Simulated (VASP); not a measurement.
# K3Sc (Pm-3m) in VASP: notebook

The runs below take K3Sc through single point, relaxation of cell and atoms, with PBE.

Everything below comes from runs of VASP 6.6.1. Logs are shortened: lines on timing, memory, paths and dates and some standing lists are left out, and cuts for length are marked.

**1. The cell of the first run**

It takes space group Pm-3m (No. 221, cubic). The conventional cell has a = 5.952 Å, b = 5.952 Å, c = 5.952 Å, α = 90.00°, β = 90.00°, γ = 90.00°. Within 5.5 Å of K (site symmetry 4/mmm) lie 8 K at 4.21 Å and 4 Sc at 4.21 Å. Sc (site symmetry m-3m) has 12 K at 4.21 Å within 5.5 Å.

**2. Single point, PBE**

Input file INCAR:

```
SYSTEM = K3Sc
PREC = Accurate ; ENCUT = 500
EDIFF = 1E-6 ; ISMEAR = 0
SIGMA = 0.1 ; LREAL = .FALSE.
LASPH = .TRUE. ; NELM = 120
ALGO = Normal ; ISIF = 2
LWAVE = .FALSE. ; LCHARG = .FALSE.
GGA = PE ; NBANDS = 27
GGA_COMPAT = .FALSE.
```

Input file KPOINTS:

```
regular mesh
0
G
  4 4 4
  0 0 0
```

Input file POSCAR:

```
K3Sc
1.0
    5.9518234785      0.0000000000      0.0000000000
    0.0000000000      5.9518234785      0.0000000000
    0.0000000000      0.0000000000      5.9518234785
K Sc
3 1
Direct
    0.0000000000      0.5000000000      0.5000000000
    0.5000000000      0.0000000000      0.5000000000
    0.5000000000      0.5000000000      0.0000000000
    0.0000000000      0.0000000000      0.0000000000
```

Potentials or basis: VASP PAW PBE potentials, release 64 (K_sv, Sc_sv).

Command:

```bash
$ cat potpaw_PBE.64/K_sv/POTCAR potpaw_PBE.64/Sc_sv/POTCAR > POTCAR
$ mpirun -np 1 vasp_std > vasp.out
```

OUTCAR:

```text
SYSTEM = K3Sc
   PREC = Accurate
   ENCUT = 500
   EDIFF = 1E-6
   ISMEAR = 0
   LREAL = .FALSE.
   LASPH = .TRUE.
   NELM = 120
   ISIF = 2
   GGA = PE

 ion  position               nearest neighbor table
   1  0.000  0.500  0.500-
   2  0.500  0.000  0.500-
   3  0.500  0.500  0.000-
   4  0.000  0.000  0.000-

  LATTYP: Found a simple cubic cell.
 ALAT       =     5.9518234785

  Lattice vectors:

 A1 = (   5.9518234785,   0.0000000000,   0.0000000000)
 A2 = (   0.0000000000,   5.9518234785,   0.0000000000)
 A3 = (   0.0000000000,   0.0000000000,   5.9518234785)

Analysis of symmetry for initial positions (statically):
=====================================================================
 Subroutine PRICEL returns:
 Original cell was already a primitive cell.

 Routine SETGRP: Setting up the symmetry group for a
 simple cubic supercell.

 Subroutine GETGRP returns: Found 48 space group operations
 (whereof 48 operations were pure point group operations)
 out of a pool of 48 trial point group operations.

The static configuration has the point symmetry O_h .

Analysis of symmetry for dynamics (positions and initial velocities):
=====================================================================
 Subroutine PRICEL returns:
 Original cell was already a primitive cell.

 Routine SETGRP: Setting up the symmetry group for a
 simple cubic supercell.

 Subroutine GETGRP returns: Found 48 space group operations
 (whereof 48 operations were pure point group operations)
 out of a pool of 48 trial point group operations.

The dynamic configuration has the point symmetry O_h .

 Subroutine INISYM returns: Found 48 space group operations
 (whereof 48 operations are pure point group operations),
 and found     1 'primitive' translations

----------------------------------------------------------------------------------------

                                     Primitive cell

  volume of cell :     210.8386

  direct lattice vectors                    reciprocal lattice vectors
     5.951823478  0.000000000  0.000000000     0.168015736  0.000000000  0.000000000
     0.000000000  5.951823478  0.000000000     0.000000000  0.168015736  0.000000000
     0.000000000  0.000000000  5.951823478     0.000000000  0.000000000  0.168015736

  length of vectors
     5.951823478  5.951823478  5.951823478     0.168015736  0.168015736  0.168015736

  position of ions in fractional coordinates (direct lattice)
     0.000000000  0.500000000  0.500000000
     0.500000000  0.000000000  0.500000000
     0.500000000  0.500000000  0.000000000
     0.000000000  0.000000000  0.000000000

  ion indices of the primitive-cell ions
   primitive index   ion index
                 1           1
                 2           2
                 3           3
                 4           4

----------------------------------------------------------------------------------------

 KPOINTS: regular mesh

Automatic generation of k-mesh.
 Grid dimensions read from file:
 generate k-points for:    4    4    4

 Generating k-lattice:

  Cartesian coordinates                     Fractional coordinates (reciprocal lattice)
     0.042003934  0.000000000  0.000000000     0.250000000  0.000000000  0.000000000
     0.000000000  0.042003934  0.000000000     0.000000000  0.250000000  0.000000000
     0.000000000  0.000000000  0.042003934     0.000000000  0.000000000  0.250000000

  Length of vectors
     0.042003934  0.042003934  0.042003934

  Shift w.r.t. Gamma in fractional coordinates (k-lattice)
     0.000000000  0.000000000  0.000000000

 Subroutine IBZKPT returns following result:
 ===========================================

 Found     10 irreducible k-points:

 Following reciprocal coordinates:
            Coordinates               Weight
  0.000000  0.000000  0.000000      1.000000
  0.250000  0.000000  0.000000      6.000000
  0.500000  0.000000  0.000000      3.000000
  0.250000  0.250000  0.000000     12.000000
  0.500000  0.250000  0.000000     12.000000
  0.500000  0.500000  0.000000      3.000000
  0.250000  0.250000  0.250000      8.000000
  0.500000  0.250000  0.250000     12.000000
  0.500000  0.500000  0.250000      6.000000
  0.500000  0.500000  0.500000      1.000000
   k-points           NKPTS =     10   k-points in BZ     NKDIM =     10   number of bands    NBANDS=     27
   number of dos      NEDOS =    301   number of ions     NIONS =      4
   total plane-waves  NPLWV = 110592
   dimension x,y,z NGX =    48 NGY =   48 NGZ =   48
   dimension x,y,z NGXF=    96 NGYF=   96 NGZF=   96
   ions per type =               3   1
   NGX,Y,Z   is equivalent  to a cutoff of  13.41, 13.41, 13.41 a.u.
   NGXF,Y,Z  is equivalent  to a cutoff of  26.81, 26.81, 26.81 a.u.
 SYSTEM =  K3Sc
   PREC   = accura    normal or accurate (medium, high low for compatibility)
   ISTART =      0    job   : 0-new  1-cont  2-samecut
   ICHARG =      2    charge: 1-file 2-atom 10-const
   ISPIN  =      1    spin polarized calculation?
   LNONCOLLINEAR =      F non collinear calculations
   LSORBIT =      F    spin-orbit coupling
   LASPH  =      T    aspherical Exc in radial PAW
   ENCUT  =  500.0 eV  36.75 Ry    6.06 a.u.  10.85 10.85 10.85*2*pi/ulx,y,z
   NELM   =    120;   NELMIN=  2; NELMDL= -5     # of ELM steps
   EDIFF  = 0.1E-05   stopping-criterion for ELM
   LREAL  =      F    real-space projection
   EDIFFG = 0.1E-04   stopping-criterion for IOM
   NSW    =      0    number of steps for IOM
   IBRION =     -1    ionic relax: 0-MD 1-quasi-New 2-CG
   NFREE  =      0    steps in history (QN), initial steepest desc. (CG)
   ISIF   =      2    stress and relaxation
   ISYM   =      2    0-nonsym 1-usesym 2-fastsym
   POTIM  = 0.5000    time-step for ionic-motion
   TEBEG  =    0.0;   TEEND  =   0.0 temperature during run
   PSTRESS=    0.0 pullay stress
   NELECT =      38.0000    total number of electrons
   NUPDOWN=      -1.0000    fix difference up-down
   EMIN   =  10.00;   EMAX   =-10.00  energy-range for DOS
   EFERMI =   0.00;   METHOD = LEGACY
   ISMEAR =     0;   SIGMA  =   0.10  broadening in eV -4-tet -1-fermi 0-gaus
   EFERMI_NEDOS =   21; number of points for ismear=-14 and -15
   IALGO  =     38    algorithm
   IMIX   =      4    mixing-type and parameters
     AMIX     =   0.40;   BMIX     =  1.00
     AMIX_MAG =   1.60;   BMIX_MAG =  1.00
  volume/ion in A,a.u.               =      52.71       355.70
  Fermi-wavevector in a.u.,A,eV,Ry     =   0.924739  1.747504 11.634924  0.855143
  Thomas-Fermi vector in A             =   2.050518
   LORBIT       =      0    0 simple, 1 ext, 2 COOP (PROOUT), +10 PAW based schemes
   GGA     = PE    functional components
   LHFCALC =     F    Hartree Fock is set to
   AEXX    =    0.0000 exact exchange contribution
   IVDW    =     0    specifies the selected vdW correction
   LEPSILON=     F    determine dielectric tensor
   LRPA    =     F    only Hartree local field effects (RPA)
 non-spin polarized calculation
 Gauss-broadening in eV      SIGMA  =   0.10
  energy-cutoff  :      500.00
  volume of cell :      210.84
 maximum number of plane-waves:      5400
 NGX is ok and might be reduce to    48

 number of electron      37.9999995 magnetization

 Free energy of the ion-electron system (eV)
  ---------------------------------------------------
  ext. energy  EPLUGINS =         0.00000000
  ---------------------------------------------------
  free energy    TOTEN  =        -6.90294870 eV

  energy without entropy =       -6.86650301  energy(sigma->0) =       -6.88472585

 E-fermi :   0.5138     XC(G=0):  -6.6809

 val. band max:        0.4440834900   @ k =   0.2500   0.0000   0.0000
 cond. band min:       0.5232530947   @ k =   0.5000   0.2500   0.0000
 fundamental gap:      0.0791696046
 Fermi energy:         0.5137527878

 k-point     1 :       0.0000    0.0000    0.0000
  band No.  band energies     occupation
      1     -50.6646      2.00000
      2     -31.0519      2.00000
      3     -31.0344      2.00000
      4     -31.0344      2.00000
      5     -29.2660      2.00000
      6     -29.2660      2.00000
[... 19 lines left out ...]
     26       2.0325      0.00000
     27       3.2294      0.00000

 k-point     2 :       0.2500    0.0000    0.0000
  band No.  band energies     occupation
      1     -50.6646      2.00000
      2     -31.0496      2.00000
      3     -31.0366      2.00000
      4     -31.0344      2.00000
      5     -29.2660      2.00000
      6     -29.2660      2.00000
[... 19 lines left out ...]
     26       2.0431      0.00000
     27       3.4149      0.00000

 k-point     3 :       0.5000    0.0000    0.0000
  band No.  band energies     occupation
      1     -50.6646      2.00000
      2     -31.0461      2.00000
      3     -31.0402      2.00000
      4     -31.0344      2.00000
      5     -29.2660      2.00000
      6     -29.2660      2.00000
[... 19 lines left out ...]
     26       2.0535      0.00000
     27       3.7076      0.00000

 k-point     4 :       0.2500    0.2500    0.0000
  band No.  band energies     occupation
      1     -50.6646      2.00000
      2     -31.0477      2.00000
      3     -31.0373      2.00000
      4     -31.0357      2.00000
      5     -29.2660      2.00000
      6     -29.2660      2.00000
[... 19 lines left out ...]
     26       2.0881      0.00000
     27       3.3534      0.00000
[... 96 lines left out ...]
      4     -31.0373      2.00000
      5     -29.2660      2.00000
      6     -29.2660      2.00000
[... 19 lines left out ...]
     26       1.7171      0.00000
     27       2.8224      0.00000

 k-point     9 :       0.5000    0.5000    0.2500
  band No.  band energies     occupation
      1     -50.6646      2.00000
      2     -31.0402      2.00000
      3     -31.0402      2.00000
      4     -31.0402      2.00000
      5     -29.2660      2.00000
      6     -29.2660      2.00000
[... 19 lines left out ...]
     26       1.6455      0.00000
     27       2.8265      0.00000

 k-point    10 :       0.5000    0.5000    0.5000
  band No.  band energies     occupation
      1     -50.6646      2.00000
      2     -31.0401      2.00000
      3     -31.0401      2.00000
      4     -31.0401      2.00000
      5     -29.2660      2.00000
      6     -29.2660      2.00000
[... 19 lines left out ...]
     26       1.6213      0.00000
     27       2.4132      0.00000

------------------------ aborting loop because EDIFF is reached ----------------------------------------

  FORCE on cell =-STRESS in cart. coord.  units (eV):
  Direction    XX          YY          ZZ          XY          YZ          ZX
  --------------------------------------------------------------------------------------
  -------------------------------------------------------------------------------------
  Total        0.1766534      0.1766534      0.1766534     -0.0000000     -0.0000000     -0.0000000
  in kB        1.3424014      1.3424014      1.3424014     -0.0000000     -0.0000000     -0.0000000
  external PRESSURE =       1.3424014 kB  Pullay stress =       0.0000000 kB

 VOLUME and BASIS-vectors are now :
 -----------------------------------------------------------------------------
  energy-cutoff  :      500.00
  volume of cell :      210.84
      direct lattice vectors                 reciprocal lattice vectors
     5.951823478  0.000000000  0.000000000     0.168015736  0.000000000  0.000000000
     0.000000000  5.951823478  0.000000000     0.000000000  0.168015736  0.000000000
     0.000000000  0.000000000  5.951823478     0.000000000  0.000000000  0.168015736

 POSITION                                       TOTAL-FORCE (eV/Angst)
 -----------------------------------------------------------------------------------
      0.00000      2.97591      2.97591         0.000000      0.000000      0.000000
      2.97591      0.00000      2.97591         0.000000      0.000000      0.000000
      2.97591      2.97591      0.00000         0.000000      0.000000      0.000000
      0.00000      0.00000      0.00000         0.000000      0.000000      0.000000
 -----------------------------------------------------------------------------------
    total drift:                                0.000000      0.000000     -0.000000

  FREE ENERGIE OF THE ION-ELECTRON SYSTEM (eV)
  ---------------------------------------------------
  free  energy   TOTEN  =        -6.9029487004 eV

  energy  without entropy=       -6.8665030055  energy(sigma->0) =       -6.88472585
```

Wall time 95 s (1 thread of Intel Xeon 8481C, shared host); peak memory 0.34 GiB.

Results:

```
Free energy            : -6.9029 eV
Pressure               : 0.1 GPa
Band gap on the k mesh : zero (bands 19 and 20 overlap by 0.48 eV)
```

Levels at points of the mesh, in eV from the Fermi level:
```csv
k point,band 16,band 17,band 18,band 19,band 20,band 21,band 22,band 23
"(0.00, 0.00, 0.00)",-15.00,-2.91,-0.16,-0.16,0.31,0.31,0.31,0.51
"(0.50, 0.00, 0.00)",-15.01,-2.05,-1.32,0.02,0.29,0.29,0.36,0.45
"(0.50, 0.50, 0.00)",-14.97,-1.40,-0.43,-0.43,-0.42,0.31,0.32,0.32
"(0.50, 0.50, 0.50)",-14.97,-1.07,-0.19,-0.19,-0.19,0.44,0.44,0.44
```

**3. Relaxation of cell and atoms, PBE**

This run uses another cell than the first one, of 31.58 Å³/atom.

Input file INCAR:

```
PREC = Accurate
ENCUT = 500
EDIFF = 1E-7
ISMEAR = 0
SIGMA = 0.1
LREAL = F
LASPH = T
NELM = 120
ALGO = Normal
ISIF = 3
LWAVE = F
LCHARG = F
GGA = PE
IBRION = 2
NSW = 90
EDIFFG = -0.04
GGA_COMPAT = F
NELMIN = 4
```

Input file KPOINTS:

```
Automatic mesh
0
Gamma
  4 4 4
```

Input file POSCAR:

```
K3Sc
1.0
    5.0174385449      0.0000000000      0.0000000000
    0.0000000000      5.0174385449      0.0000000000
    0.0000000000      0.0000000000      5.0174385449
K Sc
3 1
Direct
    0.0000000000      0.5000000000      0.5000000000
    0.5000000000      0.0000000000      0.5000000000
    0.5000000000      0.5000000000      0.0000000000
    0.0000000000      0.0000000000      0.0000000000
```

Potentials or basis: VASP PAW PBE potentials, release 64 (K_sv, Sc_sv).

Command:

```bash
$ cat potpaw_PBE.64/K_sv/POTCAR potpaw_PBE.64/Sc_sv/POTCAR > POTCAR
$ mpirun -np 1 vasp_std > vasp.out
```

It took 3.3 min on 1 thread of Intel Xeon 8481C, shared host; peak memory 0.25 GiB.

It converged, with:

| Quantity | Value |
| --- | --- |
| Free energy | -6.8804 eV |
| Relaxed volume | 53.12 Å³/atom |
| Relaxed cell | a = 5.967 Å, b = 5.967 Å, c = 5.967 Å, α = 90.00°, β = 90.00°, γ = 90.00° |
| Space group after relaxing (to 0.1 Å) | Pm-3m (No. 221) |
| Energy gained by relaxing | 436.4 meV/atom |
| Ionic steps | 5 |
| Pressure after relaxing | 0.0 GPa |
| Band gap on the k mesh | zero (bands 19 and 20 overlap by 0.48 eV) |

The path:
```
step  energy change (eV)  largest force (eV/Å)  pressure (GPa)  volume (Å³)
   1              0.0000                0.0000            9.53       126.31
   2             -1.3607                0.0000            3.08       163.84
   3             -1.7075                0.0000            0.75       195.12
   4             -1.7440                0.0000            0.13       208.92
   5             -1.7455                0.0000            0.00       212.47
```

Final structure:
```xyz
4
Lattice="5.9671 0.0000 0.0000 0.0000 5.9671 0.0000 0.0000 0.0000 5.9671" Properties=species:S:1:pos:R:3 pbc="T T T"
K     0.0000    2.9836    2.9836
K     2.9836    0.0000    2.9836
K     2.9836    2.9836    0.0000
Sc    0.0000    0.0000    0.0000
```

Levels at points of the mesh, in eV from the Fermi level:
```
           k point  band 16  band 17  band 18  band 19  band 20  band 21  band 22  band 23
(0.00, 0.00, 0.00)   -15.00    -2.90    -0.15    -0.15     0.31     0.31     0.31     0.52
(0.50, 0.00, 0.00)   -15.01    -2.05    -1.31     0.02     0.28     0.28     0.36     0.44
(0.50, 0.50, 0.00)   -14.98    -1.40    -0.43    -0.43    -0.42     0.31     0.31     0.31
(0.50, 0.50, 0.50)   -14.98    -1.07    -0.19    -0.19    -0.19     0.43     0.43     0.43
```

Caveat: the volume moved by over 15 % at a fixed basis, so the end points are rough.

The gap in the log of VASP goes by the Fermi energy; the results here count the filled bands.